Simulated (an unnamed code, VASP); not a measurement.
**Rb in VASP and in the unnamed code**

```
Rb
1.0
    -2.86772    2.86772    2.86772
     2.86772   -2.86772    2.86772
     2.86772    2.86772   -2.86772
Rb
1
Cartesian
  0.0000 0.0000 0.0000
```

Alike in both runs: task single point; functional r2SCAN; k mesh 8 × 8 × 8; occupations fermi-dirac, width 1 eV; no spin polarisation.

```csv
,VASP,unnamed code
version,VASP 6.6.1,unnamed code
potentials or method,"VASP PAW PBE potentials, release 64 (Rb_sv)","plane waves (500 eV) with PAW, scalar-relativistic"
plane-wave cutoff (eV),520,500
valence electrons in the cell,9,9
```

The unnamed code gave:

| Property | Result |
| --- | --- |
| pressure (GPa) | 0.6 |

**Question.** What did VASP give for the same quantities?

**Answer.** Pressure (GPa): 0.5.

VASP's potentials were made for PBE, not for r2SCAN. The functional is the same, so the differences come from potentials, cutoffs and numerics.

Cost of the runs:

- unnamed code: 4.5 s of wall time on 2 threads of an Arm Neoverse V1, started by `dft run input.yaml --threads 2 --pin off --max-ram 5120MiB --backend cpu --events-out ev --progress --plain --runs-dir out`.

Each run was timed once on a host shared with other jobs, which can slow it. A run may also have computed things that aren't shown. The unnamed code was a development build.
